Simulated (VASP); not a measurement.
# PdCl4 (P1) in VASP: single point with PBE

Aim: the single point of PdCl4 with PBE.

Program: VASP 6.6.1. These are calculated values, not measurements. Logs are shortened: lines on timing, memory, paths and dates and some standing lists are left out, and cuts for length are marked.

## Step 1: The cell of the first run

The typed cell holds 10 atoms: a = 3.541 Å, b = 7.582 Å, c = 10.391 Å, α = 89.96°, β = 90.87°, γ = 89.91°.

## Step 2: Single point, PBE

INCAR reads:

```
PREC = Accurate
ENCUT = 520
EDIFF = 1E-6
ISMEAR = 0
SIGMA = 0.2
LREAL = F
LASPH = T
NELM = 80
ALGO = Normal
ISIF = 2
LWAVE = F
LCHARG = F
GGA = PE
NBANDS = 49
```

KPOINTS reads:

```
regular mesh
0
Gamma
  6 4 2
```

POSCAR reads:

```
PdCl4
1.0
    0.0267684467     -0.0027061307     -3.5412350486
   -0.0024976732     -7.5819816211     -0.0058132207
  -10.3903505106     -0.0034415630      0.0787553633
Pd Cl
2 8
Direct
   -0.0028962871     -0.0001978122      0.0004782485
    0.5028546864      0.5001938152      0.4995320843
    0.0094955340      0.4481938732      0.6496086668
   -0.0037027289      0.5522459911      0.3494276904
    0.5034809672      0.0513278069      0.1505985385
    0.4909150976      0.9483950709      0.8503381775
    0.5040819812      0.7991415007      0.5510541734
    0.5014743944      0.2011745474      0.4481464640
    0.0005668922      0.7005836323      0.0515769147
   -0.0062705370      0.2989415745      0.9492390418
```

Potentials or basis: VASP PAW PBE potentials, release 64 (Pd, Cl).

Run with:

```console
> cat potpaw_PBE.64/Pd/POTCAR potpaw_PBE.64/Cl/POTCAR > POTCAR
> mpirun -np 1 vasp_std > vasp.out
```

OUTCAR:

```text
PREC = Accurate
   ENCUT = 520
   EDIFF = 1E-6
   ISMEAR = 0
   LREAL = F
   LASPH = T
   NELM = 80
   ISIF = 2
   GGA = PE

 ion  position               nearest neighbor table
   1  0.997  1.000  0.000-  10 2.33   9 2.33   6 2.39   5 2.39   5 2.39   6 2.39
   2  0.503  0.500  0.500-   7 2.33   8 2.33   3 2.39   4 2.39   3 2.39   4 2.39
   3  0.009  0.448  0.650-   2 2.39   2 2.39
   4  0.996  0.552  0.349-   2 2.39   2 2.39
   5  0.503  0.051  0.151-   1 2.39   1 2.39
   6  0.491  0.948  0.850-   1 2.39   1 2.39
   7  0.504  0.799  0.551-   2 2.33
   8  0.501  0.201  0.448-   2 2.33
   9  0.001  0.701  0.052-   1 2.33
  10  0.994  0.299  0.949-   1 2.33

  LATTYP: Found a triclinic cell.
 ALAT       =     3.5413372534
 B/A-ratio  =     3.5758388924
 C/A-ratio  =     2.1409946917
 COS(alpha) =     0.0003175226
 COS(beta)  =     0.0015283575
 COS(gamma) =     0.5717302627

  Lattice vectors:

 A1 = (   0.0267684467,  -0.0027061307,  -3.5412350486)
 A2 = (  10.4438874040,  -0.0019706984,  -7.1612254605)
 A3 = (  -0.0024976732,  -7.5819816211,  -0.0058132207)

Analysis of symmetry for initial positions (statically):
=====================================================================
 Subroutine PRICEL returns:
 Original cell was already a primitive cell.

 Routine SETGRP: Setting up the symmetry group for a
 triclinic supercell.

 Subroutine GETGRP returns: Found  1 space group operations
 (whereof  1 operations were pure point group operations)
 out of a pool of  2 trial point group operations.

The static configuration has the point symmetry C_1 .

Analysis of symmetry for dynamics (positions and initial velocities):
=====================================================================
 Subroutine PRICEL returns:
 Original cell was already a primitive cell.

 Routine SETGRP: Setting up the symmetry group for a
 triclinic supercell.

 Subroutine GETGRP returns: Found  1 space group operations
 (whereof  1 operations were pure point group operations)
 out of a pool of  2 trial point group operations.

The dynamic configuration has the point symmetry C_1 .

 Subroutine INISYM returns: Found  1 space group operations
 (whereof  1 operations are pure point group operations),
 and found     1 'primitive' translations

----------------------------------------------------------------------------------------

                                     Primitive cell

  volume of cell :     278.9604

  direct lattice vectors                    reciprocal lattice vectors
     0.026768447 -0.002706131 -3.541235049    -0.002140597  0.000217228 -0.282403702
    -0.002497673 -7.581981621 -0.005813221     0.000044453 -0.131891733  0.000101125
   -10.390350511 -0.003441563  0.078755363    -0.096248669  0.000032264 -0.000727575

  length of vectors
     3.541337253  7.581984261 10.390649546     0.282411898  0.131891780  0.096251425

  position of ions in fractional coordinates (direct lattice)
     0.997103713  0.999802188  0.000478249
     0.502854686  0.500193815  0.499532084
     0.009495534  0.448193873  0.649608667
     0.996297271  0.552245991  0.349427690
     0.503480967  0.051327807  0.150598538
     0.490915098  0.948395071  0.850338177
     0.504081981  0.799141501  0.551054173
     0.501474394  0.201174547  0.448146464
     0.000566892  0.700583632  0.051576915
     0.993729463  0.298941574  0.949239042

  ion indices of the primitive-cell ions
   primitive index   ion index
                 1           1
                 2           2
                 3           3
                 4           4
                 5           5
                 6           6
                 7           7
                 8           8
                 9           9
                10          10

----------------------------------------------------------------------------------------

 KPOINTS: regular mesh

Automatic generation of k-mesh.
 Grid dimensions read from file:
 generate k-points for:    6    4    2

 Generating k-lattice:

  Cartesian coordinates                     Fractional coordinates (reciprocal lattice)
    -0.000356766  0.000036205 -0.047067284     0.166666667  0.000000000  0.000000000
     0.000011113 -0.032972933  0.000025281     0.000000000  0.250000000  0.000000000
    -0.048124335  0.000016132 -0.000363788     0.000000000  0.000000000  0.500000000

  Length of vectors
     0.047068650  0.032972945  0.048125712

  Shift w.r.t. Gamma in fractional coordinates (k-lattice)
     0.000000000  0.000000000  0.000000000

 Subroutine IBZKPT returns following result:
 ===========================================

 Found     28 irreducible k-points:

 Following reciprocal coordinates:
            Coordinates               Weight
  0.000000  0.000000  0.000000      1.000000
  0.166667  0.000000  0.000000      2.000000
  0.333333  0.000000  0.000000      2.000000
  0.500000  0.000000  0.000000      1.000000
 -0.000000  0.250000 -0.000000      2.000000
  0.166667  0.250000  0.000000      2.000000
[... 16 lines left out ...]
 -0.333333  0.250000  0.500000      2.000000
 -0.166667  0.250000  0.500000      2.000000
 [... further k-points ...]
   k-points           NKPTS =     28   k-points in BZ     NKDIM =     28   number of bands    NBANDS=     49
   number of dos      NEDOS =    301   number of ions     NIONS =     10
   total plane-waves  NPLWV = 125440
   dimension x,y,z NGX =    28 NGY =   56 NGZ =   80
   dimension x,y,z NGXF=    56 NGYF=  112 NGZF=  160
   ions per type =               2   8
   NGX,Y,Z   is equivalent  to a cutoff of  13.14, 12.28, 12.80 a.u.
   NGXF,Y,Z  is equivalent  to a cutoff of  26.29, 24.56, 25.60 a.u.
 SYSTEM =  unknown system
   PREC   = accura    normal or accurate (medium, high low for compatibility)
   ISTART =      0    job   : 0-new  1-cont  2-samecut
   ICHARG =      2    charge: 1-file 2-atom 10-const
   ISPIN  =      1    spin polarized calculation?
   LNONCOLLINEAR =      F non collinear calculations
   LSORBIT =      F    spin-orbit coupling
   LASPH  =      T    aspherical Exc in radial PAW
   ENCUT  =  520.0 eV  38.22 Ry    6.18 a.u.   6.58 14.10 19.32*2*pi/ulx,y,z
   NELM   =     80;   NELMIN=  2; NELMDL= -5     # of ELM steps
   EDIFF  = 0.1E-05   stopping-criterion for ELM
   LREAL  =      F    real-space projection
   EDIFFG = 0.1E-04   stopping-criterion for IOM
   NSW    =      0    number of steps for IOM
   IBRION =     -1    ionic relax: 0-MD 1-quasi-New 2-CG
   NFREE  =      0    steps in history (QN), initial steepest desc. (CG)
   ISIF   =      2    stress and relaxation
   ISYM   =      2    0-nonsym 1-usesym 2-fastsym
   POTIM  = 0.5000    time-step for ionic-motion
   TEBEG  =    0.0;   TEEND  =   0.0 temperature during run
   PSTRESS=    0.0 pullay stress
   NELECT =      76.0000    total number of electrons
   NUPDOWN=      -1.0000    fix difference up-down
   EMIN   =  10.00;   EMAX   =-10.00  energy-range for DOS
   EFERMI =   0.00;   METHOD = LEGACY
   ISMEAR =     0;   SIGMA  =   0.20  broadening in eV -4-tet -1-fermi 0-gaus
   EFERMI_NEDOS =   21; number of points for ismear=-14 and -15
   IALGO  =     38    algorithm
   IMIX   =      4    mixing-type and parameters
     AMIX     =   0.40;   BMIX     =  1.00
     AMIX_MAG =   1.60;   BMIX_MAG =  1.00
  volume/ion in A,a.u.               =      27.90       188.25
  Fermi-wavevector in a.u.,A,eV,Ry     =   1.061285  2.005537 15.324582  1.126325
  Thomas-Fermi vector in A             =   2.196695
   LORBIT       =      0    0 simple, 1 ext, 2 COOP (PROOUT), +10 PAW based schemes
   GGA     = PE    functional components
   LHFCALC =     F    Hartree Fock is set to
   AEXX    =    0.0000 exact exchange contribution
   IVDW    =     0    specifies the selected vdW correction
   LEPSILON=     F    determine dielectric tensor
   LRPA    =     F    only Hartree local field effects (RPA)
 non-spin polarized calculation
 Gauss-broadening in eV      SIGMA  =   0.20
  energy-cutoff  :      520.00
  volume of cell :      278.96
 maximum number of plane-waves:      7543
 NGX is ok and might be reduce to    28
   NGX = 13   NGY = 29   NGZ = 39

 number of electron      76.0000000 magnetization

 Free energy of the ion-electron system (eV)
  ---------------------------------------------------
  ext. energy  EPLUGINS =         0.00000000
  ---------------------------------------------------
  free energy    TOTEN  =       -27.80355546 eV

  energy without entropy =      -27.67800747  energy(sigma->0) =      -27.74078146

 E-fermi :   0.3307     XC(G=0):  -7.9617

 val. band max:        0.2560969064   @ k =  -0.0000   0.5000  -0.0000
 cond. band min:       0.3389004935   @ k =  -0.0000   0.2500  -0.0000
 fundamental gap:      0.0828035871
 Fermi energy:         0.3306654289

 k-point     1 :       0.0000    0.0000    0.0000
  band No.  band energies     occupation
      1     -15.2343      2.00000
      2     -15.1682      2.00000
      3     -14.5910      2.00000
      4     -14.5661      2.00000
      5     -13.5171      2.00000
      6     -13.4416      2.00000
[... 41 lines left out ...]
     48       8.4631      0.00000
     49       8.7523      0.00000

 k-point     2 :       0.1667    0.0000    0.0000
  band No.  band energies     occupation
      1     -15.1109      2.00000
      2     -15.0491      2.00000
      3     -14.5987      2.00000
      4     -14.5773      2.00000
      5     -13.4809      2.00000
      6     -13.4115      2.00000
[... 41 lines left out ...]
     48       8.7789      0.00000
     49       8.9767      0.00000

 k-point     3 :       0.3333    0.0000    0.0000
  band No.  band energies     occupation
      1     -14.8355      2.00000
      2     -14.7927      2.00000
      3     -14.6138      2.00000
      4     -14.6018      2.00000
      5     -13.4108      2.00000
      6     -13.3640      2.00000
[... 1081 lines left out ...]
     48       9.0540      0.00000
     49       9.5348      0.00000

 k-point    24 :      -0.1667    0.2500    0.5000
  band No.  band energies     occupation
      1     -15.0789      2.00000
      2     -15.0775      2.00000
      3     -14.5890      2.00000
      4     -14.5882      2.00000
      5     -13.4048      2.00000
      6     -13.4027      2.00000
[... 41 lines left out ...]
     48       8.5298      0.00000
     49       9.2889      0.00000

 [... further k-points ...]

------------------------ aborting loop because EDIFF is reached ----------------------------------------

  FORCE on cell =-STRESS in cart. coord.  units (eV):
  Direction    XX          YY          ZZ          XY          YZ          ZX
  --------------------------------------------------------------------------------------
  -------------------------------------------------------------------------------------
  Total       -0.2126164     -0.3656907     -0.2425067      0.0025606      0.0020481     -0.0007084
  in kB       -1.2211385     -2.1003035     -1.3928099      0.0147067      0.0117630     -0.0040684
  external PRESSURE =      -1.5714173 kB  Pullay stress =       0.0000000 kB

 VOLUME and BASIS-vectors are now :
 -----------------------------------------------------------------------------
  energy-cutoff  :      520.00
  volume of cell :      278.96
      direct lattice vectors                 reciprocal lattice vectors
     0.026768447 -0.002706131 -3.541235049    -0.002140597  0.000217228 -0.282403702
    -0.002497673 -7.581981621 -0.005813221     0.000044453 -0.131891733  0.000101125
   -10.390350511 -0.003441563  0.078755363    -0.096248669  0.000032264 -0.000727575

 POSITION                                       TOTAL-FORCE (eV/Angst)
 -----------------------------------------------------------------------------------
      0.01922     -7.58318     -3.53675         0.002872      0.000684     -0.005819
     -5.17810     -3.79554     -1.74429        -0.001090      0.001738      0.001747
     -6.75053     -3.40046      0.01493         0.019343     -0.006142     -0.001054
     -3.60539     -4.19102     -3.50381        -0.022826      0.005423     -0.000187
     -1.55142     -0.39105     -1.77138         0.021594      0.004421      0.002419
     -8.82454     -7.19497     -1.67699        -0.020229     -0.004501      0.003504
     -5.71415     -6.06234     -1.74632         0.008118      0.023267     -0.000939
     -4.64348     -1.52820     -1.74171        -0.009499     -0.024118     -0.000001
     -0.53764     -5.31199     -0.00202         0.008222     -0.024499      0.000802
     -9.83707     -2.27253     -3.44601        -0.006505      0.023726     -0.000473
 -----------------------------------------------------------------------------------
    total drift:                                0.000061      0.000179      0.000201

  FREE ENERGIE OF THE ION-ELECTRON SYSTEM (eV)
  ---------------------------------------------------
  free  energy   TOTEN  =       -27.8035554569 eV

  energy  without entropy=      -27.6780074668  energy(sigma->0) =      -27.74078146
```

Wall time 4.5 min (1 thread of Intel Xeon 6975P-C (Granite Rapids), shared host); peak memory 0.49 GiB.

Results:

```yaml
Free_energy: -27.8036 eV
Pressure: -0.2 GPa
Largest_force: 0.026 eV/Å
Band_gap_on_the_k_mesh: 0.02 eV (least direct gap 0.36 eV)
```

Forces in eV/Å, atoms in the order of the input:
```
Pd   0.003  0.001 -0.006
Pd  -0.001  0.002  0.002
Cl   0.019 -0.006 -0.001
Cl  -0.023  0.005  0.000
Cl   0.022  0.004  0.002
Cl  -0.020 -0.005  0.004
Cl   0.008  0.023 -0.001
Cl  -0.009 -0.024  0.000
Cl   0.008 -0.024  0.001
Cl  -0.007  0.024  0.000
```

Levels at points of the mesh, in eV from the valence-band top:
| k point | band 34 | band 35 | band 36 | band 37 | band 38 | band 39 | band 40 | band 41 | band 42 | band 43 |
| --- | --- | --- | --- | --- | --- | --- | --- | --- | --- | --- |
| (0.00, 0.00, 0.00) | -0.77 | -0.55 | -0.49 | -0.01 | -0.01 | 0.41 | 0.44 | 0.47 | 0.98 | 5.73 |
| (0.50, 0.00, 0.00) | -1.12 | -0.92 | -0.92 | -0.73 | -0.73 | 0.31 | 0.31 | 0.77 | 0.78 | 7.01 |
| (0.00, 0.50, 0.00) | -0.60 | -0.38 | -0.38 | -0.16 | -0.15 | 0.42 | 0.42 | 1.12 | 1.12 | 6.76 |
| (0.50, 0.50, 0.00) | -1.28 | -1.03 | -1.03 | -0.71 | -0.70 | 0.34 | 0.34 | 1.17 | 1.17 | 7.08 |
| (0.00, 0.00, 0.50) | -0.77 | -0.53 | -0.53 | 0.00 | 0.00 | 0.42 | 0.42 | 0.75 | 0.75 | 6.37 |
| (0.50, 0.00, 0.50) | -1.13 | -0.86 | -0.85 | -0.80 | -0.80 | 0.21 | 0.21 | 0.83 | 0.86 | 6.92 |
| (0.00, 0.50, 0.50) | -0.71 | -0.38 | -0.38 | -0.17 | -0.16 | 0.43 | 0.43 | 1.12 | 1.13 | 6.99 |
| (0.50, 0.50, 0.50) | -1.33 | -1.10 | -1.09 | -0.55 | -0.55 | 0.29 | 0.29 | 1.15 | 1.15 | 7.07 |

Caveat: the smearing spreads over this small gap; semilocal functionals underestimate gaps, and a narrow one can read as zero. A k mesh can miss the band edges.

The gap in the log of VASP goes by the Fermi energy; the results here count the filled bands.